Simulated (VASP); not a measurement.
The system is TiCo2.

```
Ti Co
1.0
     0.00000    3.35200    3.35200
     3.35200    0.00000    3.35200
     3.35200    3.35200    0.00000
Ti Co
2 4
Direct
  0.50000 0.50000 0.50000
  0.75000 0.75000 0.75000
  0.12500 0.12500 0.12500
  0.62500 0.12500 0.12500
  0.12500 0.12500 0.62500
  0.12500 0.62500 0.12500
```

```yaml
Program: VASP 6.6.1
Task: relaxation of cell and atoms
Functional: LDA
Potentials_or_basis: VASP PAW LDA potentials, release 64 (Ti_sv, Co)
Cutoff: 600 eV
k_mesh: 6 × 6 × 6
Occupations: gaussian, width 0.1 eV
Spin: collinear spin
Starting_moments: "[-0.03, -0.03, 0.12, 0.12, 0.12, 0.12] μB"
```

At the start: pressure -20.0 GPa; volume 12.55 Å³/atom.

How do energy, volume and symmetry change on relaxing?

Over 4 steps the energy falls by 82.5 meV/atom and the volume is 11.36 Å³/atom (-9.5 %); space group Fd-3m (No. 227, to 0.1 Å) before and after; moment 0.00 μB per cell.

Step by step:
```csv
step,energy change (eV),largest force (eV/Å),pressure (GPa),volume (Å³)
1,0.0000,0.0000,-20.02,75.33
2,0.5814,0.0000,45.04,59.48
3,-0.4940,0.0000,-0.91,68.34
4,-0.4947,0.0000,-0.14,68.13
```

Final structure:
```xyz
6
Lattice="0.0000 3.2418 3.2418 3.2418 0.0000 3.2418 3.2418 3.2418 0.0000" Properties=species:S:1:pos:R:3 pbc="T T T"
Ti    3.2418    3.2418    3.2418
Ti    4.8626    4.8626    4.8626
Co    0.8104    0.8104    0.8104
Co    0.8104    2.4313    2.4313
Co    2.4313    2.4313    0.8104
Co    2.4313    0.8104    2.4313
```

Run time: the LDA cell relaxation behind this (6 atoms in its input) took 12 min of wall time on one MPI rank of Intel Xeon Platinum 8488C (Sapphire Rapids). Launch command: `mpirun -np 1 vasp_std > vasp.out`. The host was shared with other jobs, which can slow a run.
